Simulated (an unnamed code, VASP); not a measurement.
One calculation of InGaP2, two programs

```
CELL_PARAMETERS angstrom
4.00469 0.00000 0.00000
0.00000 8.04996 0.00000
0.00000 0.00000 5.67364
ATOMIC_POSITIONS crystal
Ga 0.00000 0.61634 0.00262
Ga 0.50000 0.38366 0.50262
P 0.50000 0.61088 0.76895
P 0.00000 0.38912 0.26895
P 0.50000 0.13790 0.72851
P 0.00000 0.86210 0.22851
In 0.00000 0.13432 0.99991
In 0.50000 0.86568 0.49991
```

Alike in both runs: task single point; functional PBE; k mesh 6 × 4 × 4; occupations fermi-dirac, width 0.02 eV; no spin polarisation.

|  | VASP | unnamed code |
| --- | --- | --- |
| version | VASP 6.6.1 | unnamed code |
| potentials or method | VASP PAW PBE potentials, release 64 (Ga_d, P, In_d) | plane waves, PAW |
| plane-wave cutoff (eV) | 500 | 420 |
| valence electrons in the cell | 72 | 72 |

```tsv
	VASP	unnamed code	unnamed code less VASP
gap on the k mesh at the Fermi level (eV)	0.98	0.99	+0.004
pressure (GPa)	2.0	2.0	+0.04
rms of the force components (eV/Å)	0.015	0.015	+0.0003
```

With one functional, cell and mesh, what is left measures potentials, basis and numerics.

Cost of the runs:

- unnamed code: 24 s of wall time on 4 threads of an Arm Neoverse V1, started by `dft run input.yaml --threads 4 --pin off --max-ram 6451MiB --backend cpu --events-out ev --progress --plain --runs-dir out`.

Each run was timed once on a shared host, so it is rough. A run may also have computed things that aren't shown. The unnamed code was a development build.
